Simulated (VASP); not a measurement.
Runs of VASP 6.6.1 on Bi. The structure is that of space group I4/mmm (No. 139), or close to it. The cells are those of the table. 

```tsv
cell	further INCAR settings	gap on the mesh (eV)	pressure (GPa)
a = 3.336 Å, angles 111.6, 111.6, 105.4°, 1 atom	ALGO = Fast; EDIFF = 1e-07; NBANDS = 14	none	0.2
a = 3.349 Å, angles 113.7, 113.7, 101.2°, 1 atom	ALGO = Fast; EDIFF = 1e-06; NBANDS = 14	none	0.4
a = 3.336 Å, angles 107.5, 107.5, 113.5°, 1 atom	ALGO = Fast; EDIFF = 1e-06; NBANDS = 14	none	0.3
a = 3.542 Å, angles 123.4, 123.4, 84.2°, 1 atom	ALGO = Fast; EDIFF = 1e-07; NBANDS = 14	none	-1.9
a = 3.448 Å, angles 118.4, 118.4, 92.7°, 1 atom	ALGO = Fast; EDIFF = 1e-06; NBANDS = 14	none	(a)
a = 3.371 Å, angles 116.0, 116.0, 97.0°, 1 atom	ALGO = Fast; EDIFF = 1e-06; NBANDS = 14	none	0.4
a = 3.392 Å, angles 105.7, 105.7, 117.3°, 1 atom	ALGO = Fast; EDIFF = 1e-07; NBANDS = 14	none	-1.9
a = 3.403 Å, angles 118.4, 118.4, 92.7°, 1 atom	ALGO = Fast; EDIFF = 1e-06; NBANDS = 14	none	0.5
```

Alike in all rows: task single point; level PBEsol+D3(BJ); potentials or basis VASP PAW PBE potentials, release 64 (Bi_d); no spin polarisation; k mesh 18 × 18 × 18; cutoff (eV) 520; smearing gaussian 0.15 eV.

**Question.** Fill in the values left out.

**Answer.** (a) -2.1.

Caveats: the PAW data sets were made with another functional, which shifts forces and pressure a little; spin-orbit coupling is left out, which moves the levels of the heavy elements.

A k mesh can miss the band edges, and the runs leave out spin-orbit coupling on Bi.

A gap of «none» marks levels without a gap at the run's occupations.

Timing: 8 timed runs behind this (PBEsol+D3(BJ) single point) needed 1.8 to 3.5 min of wall time each (median 2.6 min), on one MPI rank of Intel Xeon Platinum 8559C (Emerald Rapids). Launch command: `mpirun -np 1 vasp_std > vasp.out`. The hosts were shared, so the times are rough.
